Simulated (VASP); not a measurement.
# MgO (Fm-3m) in VASP: single point with PBEsol

Aim: the single point of MgO with PBEsol.

All numbers are computed with VASP 6.6.1; they aren't measurements. Logs are shortened: lines on timing, memory, paths and dates and some standing lists are left out, and cuts for length are marked.

## (1) The cell of the first run

The structure is cubic, space group Fm-3m (No. 225). The conventional cell has a = 4.214 Å, b = 4.214 Å, c = 4.214 Å, α = 90.00°, β = 90.00°, γ = 90.00°. O (site symmetry m-3m) has 6 Mg at 2.11 Å within 2.8 Å. Within 2.8 Å of Mg (site symmetry m-3m) lie 6 O at 2.11 Å.

## (2) Single point, PBEsol

Input file INCAR:

```
PREC = Accurate
ENCUT = 520
EDIFF = 1E-7
ISMEAR = -1
SIGMA = 0.05
LREAL = Auto
LASPH = T
NELM = 60
ALGO = Normal
ISIF = 2
LWAVE = F
LCHARG = F
GGA = PS
NBANDS = 166
ISYM = 0
```

Input file KPOINTS:

```
Automatic mesh
0
Gamma
  1 1 1
  0.25 0.25 0.25
```

Input file POSCAR:

```
MgO
1.0
    8.4288080000      0.0000000000      0.0000000000
    0.0000000000      8.4288080000      0.0000000000
    0.0000000000      0.0000000000      8.4288080000
O Mg
32 32
Direct
    0.2500000000      0.0000000000      0.0000000000
    0.2500000000      0.0000000000      0.5000000000
    0.2500000000      0.5000000000      0.0000000000
    0.2500000000      0.5000000000      0.5000000000
    0.7500000000      0.0000000000      0.0000000000
    0.7500000000      0.0000000000      0.5000000000
    0.7500000000      0.5000000000      0.0000000000
    0.7500000000      0.5000000000      0.5000000000
    0.0000000000      0.2500000000      0.0000000000
    0.0000000000      0.2500000000      0.5000000000
    0.0000000000      0.7500000000      0.0000000000
    0.0000000000      0.7500000000      0.5000000000
    0.5000000000      0.2500000000      0.0000000000
    0.5000000000      0.2500000000      0.5000000000
    0.5000000000      0.7500000000      0.0000000000
    0.5000000000      0.7500000000      0.5000000000
    0.0000000000      0.0000000000      0.2500000000
    0.0000000000      0.0000000000      0.7500000000
    0.0000000000      0.5000000000      0.2500000000
    0.0000000000      0.5000000000      0.7500000000
    0.5000000000      0.0000000000      0.2500000000
    0.5000000000      0.0000000000      0.7500000000
    0.5000000000      0.5000000000      0.2500000000
    0.5000000000      0.5000000000      0.7500000000
    0.2500000000      0.2500000000      0.2500000000
    0.2500000000      0.2500000000      0.7500000000
    0.2500000000      0.7500000000      0.2500000000
    0.2500000000      0.7500000000      0.7500000000
    0.7500000000      0.2500000000      0.2500000000
    0.7500000000      0.2500000000      0.7500000000
    0.7500000000      0.7500000000      0.2500000000
    0.7500000000      0.7500000000      0.7500000000
    0.0000000000      0.0000000000      0.0000000000
    0.0000000000      0.0000000000      0.5000000000
    0.0000000000      0.5000000000      0.0000000000
    0.0000000000      0.5000000000      0.5000000000
    0.5000000000      0.0000000000      0.0000000000
    0.5000000000      0.0000000000      0.5000000000
    0.5000000000      0.5000000000      0.0000000000
    0.5000000000      0.5000000000      0.5000000000
    0.2500000000      0.2500000000      0.0000000000
    0.2500000000      0.2500000000      0.5000000000
    0.2500000000      0.7500000000      0.0000000000
    0.2500000000      0.7500000000      0.5000000000
    0.7500000000      0.2500000000      0.0000000000
    0.7500000000      0.2500000000      0.5000000000
    0.7500000000      0.7500000000      0.0000000000
    0.7500000000      0.7500000000      0.5000000000
    0.2500000000      0.0000000000      0.2500000000
    0.2500000000      0.0000000000      0.7500000000
    0.2500000000      0.5000000000      0.2500000000
    0.2500000000      0.5000000000      0.7500000000
    0.7500000000      0.0000000000      0.2500000000
    0.7500000000      0.0000000000      0.7500000000
    0.7500000000      0.5000000000      0.2500000000
    0.7500000000      0.5000000000      0.7500000000
    0.0000000000      0.2500000000      0.2500000000
    0.0000000000      0.2500000000      0.7500000000
    0.0000000000      0.7500000000      0.2500000000
    0.0000000000      0.7500000000      0.7500000000
    0.5000000000      0.2500000000      0.2500000000
    0.5000000000      0.2500000000      0.7500000000
    0.5000000000      0.7500000000      0.2500000000
    0.5000000000      0.7500000000      0.7500000000
```

Potentials or basis: VASP PAW PBE potentials, release 64 (O, Mg).

Launch:

```console
$ cat potpaw_PBE.64/O/POTCAR potpaw_PBE.64/Mg/POTCAR > POTCAR
$ mpirun -np 1 vasp_std > vasp.out
```

OUTCAR:

```text
PREC = Accurate
   ENCUT = 520
   EDIFF = 1E-7
   ISMEAR = -1
   LREAL = Auto
   LASPH = T
   NELM = 60
   ISIF = 2
   GGA = PS
   ISYM = 0

 ion  position               nearest neighbor table
   1  0.250  0.000  0.000-  33 2.11  37 2.11  41 2.11  43 2.11  49 2.11  50 2.11
   2  0.250  0.000  0.500-  34 2.11  38 2.11  42 2.11  44 2.11  49 2.11  50 2.11
   3  0.250  0.500  0.000-  35 2.11  39 2.11  41 2.11  43 2.11  51 2.11  52 2.11
   4  0.250  0.500  0.500-  36 2.11  40 2.11  42 2.11  44 2.11  51 2.11  52 2.11
   5  0.750  0.000  0.000-  33 2.11  37 2.11  45 2.11  47 2.11  53 2.11  54 2.11
   6  0.750  0.000  0.500-  34 2.11  38 2.11  46 2.11  48 2.11  53 2.11  54 2.11
[... 76 lines left out ...]
  58  0.000  0.250  0.750-   9 2.11  10 2.11  18 2.11  20 2.11  26 2.11  30 2.11  33 2.98  34 2.98
                            35 2.98  36 2.98  41 2.98  42 2.98  45 2.98  46 2.98  50 2.98  52 2.98
  59  0.000  0.750  0.250-  11 2.11  12 2.11  17 2.11  19 2.11  27 2.11  31 2.11  33 2.98  34 2.98
                            35 2.98  36 2.98  43 2.98  44 2.98  47 2.98  48 2.98  49 2.98  51 2.98
  60  0.000  0.750  0.750-  11 2.11  12 2.11  18 2.11  20 2.11  28 2.11  32 2.11  33 2.98  34 2.98
                            35 2.98  36 2.98  43 2.98  44 2.98  47 2.98  48 2.98  50 2.98  52 2.98
  61  0.500  0.250  0.250-  13 2.11  14 2.11  21 2.11  23 2.11  25 2.11  29 2.11  37 2.98  38 2.98
                            39 2.98  40 2.98  41 2.98  42 2.98  45 2.98  46 2.98  49 2.98  51 2.98
  62  0.500  0.250  0.750-  13 2.11  14 2.11  22 2.11  24 2.11  26 2.11  30 2.11  37 2.98  38 2.98
                            39 2.98  40 2.98  41 2.98  42 2.98  45 2.98  46 2.98  50 2.98  52 2.98
  63  0.500  0.750  0.250-  15 2.11  16 2.11  21 2.11  23 2.11  27 2.11  31 2.11  37 2.98  38 2.98
                            39 2.98  40 2.98  43 2.98  44 2.98  47 2.98  48 2.98  49 2.98  51 2.98
  64  0.500  0.750  0.750-  15 2.11  16 2.11  22 2.11  24 2.11  28 2.11  32 2.11  37 2.98  38 2.98
                            39 2.98  40 2.98  43 2.98  44 2.98  47 2.98  48 2.98  50 2.98  52 2.98

IMPORTANT INFORMATION: All symmetrisations will be switched off!
NOSYMM: (Re-)initialisation of all symmetry stuff for point group C_1.

----------------------------------------------------------------------------------------

                                     Primitive cell

  volume of cell :     598.8230

  direct lattice vectors                    reciprocal lattice vectors
     8.428808000  0.000000000  0.000000000     0.118640738  0.000000000  0.000000000
     0.000000000  8.428808000  0.000000000     0.000000000  0.118640738  0.000000000
     0.000000000  0.000000000  8.428808000     0.000000000  0.000000000  0.118640738

  length of vectors
     8.428808000  8.428808000  8.428808000     0.118640738  0.118640738  0.118640738

  position of ions in fractional coordinates (direct lattice)
     0.250000000  0.000000000  0.000000000
     0.250000000  0.000000000  0.500000000
     0.250000000  0.500000000  0.000000000
     0.250000000  0.500000000  0.500000000
     0.750000000  0.000000000  0.000000000
     0.750000000  0.000000000  0.500000000
[... 56 lines left out ...]
     0.500000000  0.750000000  0.250000000
     0.500000000  0.750000000  0.750000000

  ion indices of the primitive-cell ions
   primitive index   ion index
                 1           1
                 2           2
                 3           3
                 4           4
                 5           5
                 6           6
[... 56 lines left out ...]
                63          63
                64          64

----------------------------------------------------------------------------------------

 KPOINTS: Automatic mesh

Automatic generation of k-mesh.
 Grid dimensions read from file:
 generate k-points for:    1    1    1

 Generating k-lattice:

  Cartesian coordinates                     Fractional coordinates (reciprocal lattice)
     0.118640738  0.000000000  0.000000000     1.000000000  0.000000000  0.000000000
     0.000000000  0.118640738  0.000000000     0.000000000  1.000000000  0.000000000
     0.000000000  0.000000000  0.118640738     0.000000000  0.000000000  1.000000000

  Length of vectors
     0.118640738  0.118640738  0.118640738

  Shift w.r.t. Gamma in fractional coordinates (k-lattice)
     0.250000000  0.250000000  0.250000000

 Subroutine IBZKPT returns following result:
 ===========================================

 Found      4 irreducible k-points:

 Following reciprocal coordinates:
            Coordinates               Weight
  0.250000  0.250000  0.250000      2.000000
 -0.250000  0.250000  0.250000      2.000000
 -0.250000 -0.250000  0.250000      2.000000
  0.250000 -0.250000  0.250000      2.000000
   k-points           NKPTS =      4   k-points in BZ     NKDIM =      4   number of bands    NBANDS=    166
   number of dos      NEDOS =    301   number of ions     NIONS =     64
   total plane-waves  NPLWV = 262144
   dimension x,y,z NGX =    64 NGY =   64 NGZ =   64
   dimension x,y,z NGXF=   128 NGYF=  128 NGZF=  128
   ions per type =              32  32
   NGX,Y,Z   is equivalent  to a cutoff of  12.62, 12.62, 12.62 a.u.
   NGXF,Y,Z  is equivalent  to a cutoff of  25.25, 25.25, 25.25 a.u.
 SYSTEM =  unknown system
   PREC   = accura    normal or accurate (medium, high low for compatibility)
   ISTART =      0    job   : 0-new  1-cont  2-samecut
   ICHARG =      2    charge: 1-file 2-atom 10-const
   ISPIN  =      1    spin polarized calculation?
   LNONCOLLINEAR =      F non collinear calculations
   LSORBIT =      F    spin-orbit coupling
   LASPH  =      T    aspherical Exc in radial PAW
   ENCUT  =  520.0 eV  38.22 Ry    6.18 a.u.  15.67 15.67 15.67*2*pi/ulx,y,z
   NELM   =     60;   NELMIN=  2; NELMDL= -5     # of ELM steps
   EDIFF  = 0.1E-06   stopping-criterion for ELM
   LREAL  =      T    real-space projection
   EDIFFG = 0.1E-05   stopping-criterion for IOM
   NSW    =      0    number of steps for IOM
   IBRION =     -1    ionic relax: 0-MD 1-quasi-New 2-CG
   NFREE  =      0    steps in history (QN), initial steepest desc. (CG)
   ISIF   =      2    stress and relaxation
   ISYM   =      0    0-nonsym 1-usesym 2-fastsym
   POTIM  = 0.5000    time-step for ionic-motion
   TEBEG  =    0.0;   TEEND  =   0.0 temperature during run
   PSTRESS=    0.0 pullay stress
   NELECT =     256.0000    total number of electrons
   NUPDOWN=      -1.0000    fix difference up-down
   EMIN   =  10.00;   EMAX   =-10.00  energy-range for DOS
   EFERMI =   0.00;   METHOD = LEGACY
   ISMEAR =    -1;   SIGMA  =   0.05  broadening in eV -4-tet -1-fermi 0-gaus
   EFERMI_NEDOS =   21; number of points for ismear=-14 and -15
   IALGO  =     38    algorithm
   IMIX   =      4    mixing-type and parameters
     AMIX     =   0.40;   BMIX     =  1.00
     AMIX_MAG =   1.60;   BMIX_MAG =  1.00
  volume/ion in A,a.u.               =       9.36        63.14
  Fermi-wavevector in a.u.,A,eV,Ry     =   1.233262  2.330527 20.693577  1.520935
  Thomas-Fermi vector in A             =   2.367999
   LORBIT       =      0    0 simple, 1 ext, 2 COOP (PROOUT), +10 PAW based schemes
   GGA     = PS    functional components
   LHFCALC =     F    Hartree Fock is set to
   AEXX    =    0.0000 exact exchange contribution
   IVDW    =     0    specifies the selected vdW correction
   LEPSILON=     F    determine dielectric tensor
   LRPA    =     F    only Hartree local field effects (RPA)
 non-spin polarized calculation
  energy-cutoff  :      520.00
  volume of cell :      598.82
 maximum number of plane-waves:     16125
 NGX is ok and might be reduce to    64

 number of electron     255.9999894 magnetization

 Free energy of the ion-electron system (eV)
  ---------------------------------------------------
  ext. energy  EPLUGINS =         0.00000000
  ---------------------------------------------------
  free energy    TOTEN  =      -400.41778397 eV

  energy without entropy =     -400.41778397  energy(sigma->0) =     -400.41778397

 E-fermi :   4.2129     XC(G=0): -11.3023

 val. band max:        2.9501091480   @ k =  -0.2500  -0.2500   0.2500
 cond. band min:       8.5938061779   @ k =   0.2500   0.2500   0.2500
 fundamental gap:      5.6436970298
 Fermi energy:         4.2128764424

 k-point     1 :       0.2500    0.2500    0.2500
  band No.  band energies     occupation
      1     -13.9767      2.00000
      2     -13.5862      2.00000
      3     -13.5862      2.00000
      4     -13.5862      2.00000
      5     -13.2739      2.00000
      6     -13.2739      2.00000
[... 132 lines left out ...]
    139      11.4786      0.00000
    140      12.1126      0.00000

 k-point     2 :      -0.2500    0.2500    0.2500
  band No.  band energies     occupation
      1     -13.9767      2.00000
      2     -13.5862      2.00000
      3     -13.5862      2.00000
      4     -13.5862      2.00000
      5     -13.2739      2.00000
      6     -13.2739      2.00000
[... 132 lines left out ...]
    139      11.4786      0.00000
    140      12.1126      0.00000

 k-point     3 :      -0.2500   -0.2500    0.2500
  band No.  band energies     occupation
      1     -13.9767      2.00000
      2     -13.5862      2.00000
      3     -13.5862      2.00000
      4     -13.5862      2.00000
      5     -13.2739      2.00000
      6     -13.2739      2.00000
[... 132 lines left out ...]
    139      11.4786      0.00000
    140      12.1126      0.00000

 k-point     4 :       0.2500   -0.2500    0.2500
  band No.  band energies     occupation
      1     -13.9767      2.00000
      2     -13.5862      2.00000
      3     -13.5862      2.00000
      4     -13.5862      2.00000
      5     -13.2739      2.00000
      6     -13.2739      2.00000
[... 132 lines left out ...]
    139      11.4786      0.00000
    140      12.1126      0.00000
 [bands above 140 left out]

------------------------ aborting loop because EDIFF is reached ----------------------------------------

  FORCE on cell =-STRESS in cart. coord.  units (eV):
  Direction    XX          YY          ZZ          XY          YZ          ZX
  --------------------------------------------------------------------------------------
  -------------------------------------------------------------------------------------
  Total       -1.7801672     -1.7801682     -1.7801732      0.0000025     -0.0000069      0.0000007
  in kB       -4.7629156     -4.7629182     -4.7629318      0.0000067     -0.0000186      0.0000019
  external PRESSURE =      -4.7629219 kB  Pullay stress =       0.0000000 kB

 VOLUME and BASIS-vectors are now :
 -----------------------------------------------------------------------------
  energy-cutoff  :      520.00
  volume of cell :      598.82
      direct lattice vectors                 reciprocal lattice vectors
     8.428808000  0.000000000  0.000000000     0.118640738  0.000000000  0.000000000
     0.000000000  8.428808000  0.000000000     0.000000000  0.118640738  0.000000000
     0.000000000  0.000000000  8.428808000     0.000000000  0.000000000  0.118640738

 POSITION                                       TOTAL-FORCE (eV/Angst)
 -----------------------------------------------------------------------------------
      2.10720      0.00000      0.00000        -0.000001      0.000005     -0.000002
      2.10720      0.00000      4.21440         0.000000      0.000006      0.000003
      2.10720      4.21440      0.00000        -0.000000     -0.000005     -0.000000
      2.10720      4.21440      4.21440         0.000003     -0.000006      0.000001
      6.32161      0.00000      0.00000         0.000001     -0.000000      0.000007
      6.32161      0.00000      4.21440        -0.000000      0.000001     -0.000006
[... 56 lines left out ...]
      4.21440      6.32161      2.10720         0.000008     -0.000003     -0.000008
      4.21440      6.32161      6.32161        -0.000006      0.000004      0.000008
 -----------------------------------------------------------------------------------
    total drift:                                0.000001      0.000003     -0.000001

  FREE ENERGIE OF THE ION-ELECTRON SYSTEM (eV)
  ---------------------------------------------------
  free  energy   TOTEN  =      -400.4177839671 eV

  energy  without entropy=     -400.4177839670  energy(sigma->0) =     -400.41778397
```

Run time: 20 min. Hardware: 1 thread of Intel Xeon Platinum 8259CL at 2.50GHz (Skylake/Cascade Lake), shared host; peak memory 0.69 GiB.

What came out:

* Free energy: -400.4178 eV
* Pressure: -0.5 GPa
* Band gap on the k mesh: 5.64 eV

Caveat: the PAW data sets were made with another functional, which shifts forces and pressure a little; a shifted mesh leaves out Γ, where band edges can lie. A k mesh can miss the band edges.
